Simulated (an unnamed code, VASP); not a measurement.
## SnSe in VASP and in the unnamed code

INCAR

```
SYSTEM = SnSe
ALGO     = Normal         ! electronic algorithm
EDIFF    = 1E-6           ! SCF threshold, eV
ENCUT    = 500            ! plane-wave cutoff, eV
GGA      = PE             ! functional
GGA_COMPAT= .FALSE.      
ISIF     = 2              ! what is computed and relaxed
ISMEAR   = 0              ! smearing method
LASPH    = .TRUE.         ! aspherical terms in the spheres
LCHARG   = .TRUE.         ! write CHGCAR
LELF     = .TRUE.         ! ELF
LREAL    = .FALSE.        ! projectors in reciprocal space
LVHAR    = .TRUE.       
LWAVE    = .FALSE.        ! write WAVECAR
NBANDS   = 17             ! bands
NELM     = 120            ! most SCF steps
PREC     = Accurate       ! precision mode
SIGMA    = 0.01           ! smearing width, eV
```

Contents of KPOINTS:

```
k-points
0
G
  2 2 2
  0 0 0
```

POSCAR

```
SnSe
1.0
    0.0000000000      3.0100000000      3.0100000000
    3.0100000000      0.0000000000      3.0100000000
    3.0100000000      3.0100000000      0.0000000000
Sn Se
1 1
Direct
    0.0000000000      0.0000000000      0.0000000000
    0.5000000000      0.5000000000      0.5000000000
```

Input for the unnamed code:

```yaml
crystal:
  lattice:
    bravais: fcc
    a: 6.02
  space_group: 225
  atoms:
    - { symbol: Sn, position: [0.0, 0.0, 0.0] }
    - { symbol: Se, position: [0.5, 0.0, 0.0] }
  reduce_to_primitive: true
kpoints:
  mp_grid:
    grid: [2, 2, 2]
hamiltonian:
  xc: pbe
  pseudopotentials:
    kind: paw
scf:
  convergence:
    dr2_threshold: 1.0e-07
  occupations:
    method: fixed
output:
  forces: true
  stress: true
```

Alike in both runs: task single point; functional PBE; k mesh 2 × 2 × 2; no spin polarisation.

|  | VASP | unnamed code |
| --- | --- | --- |
| version | VASP 6.6.1 | unnamed code |
| potentials or method | VASP PAW PBE potentials, release 64 (Sn_d, Se), cutoff 500 eV | plane waves, PAW |
| occupations | gaussian, width 0.01 eV | fixed |
| valence electrons in the cell | 20 | 30 |

|  | VASP | unnamed code | unnamed code less VASP |
| --- | --- | --- | --- |
| pressure (GPa) | -0.7 | -0.7 | -0.02 |

VASP's potentials hold 20 valence electrons a cell and the unnamed code's 30, so a difference there can come from the potentials and not from the codes. The unnamed code's warnings: stress scf threshold loose.

The k mesh is coarse, so the values compare programs but aren't converged.
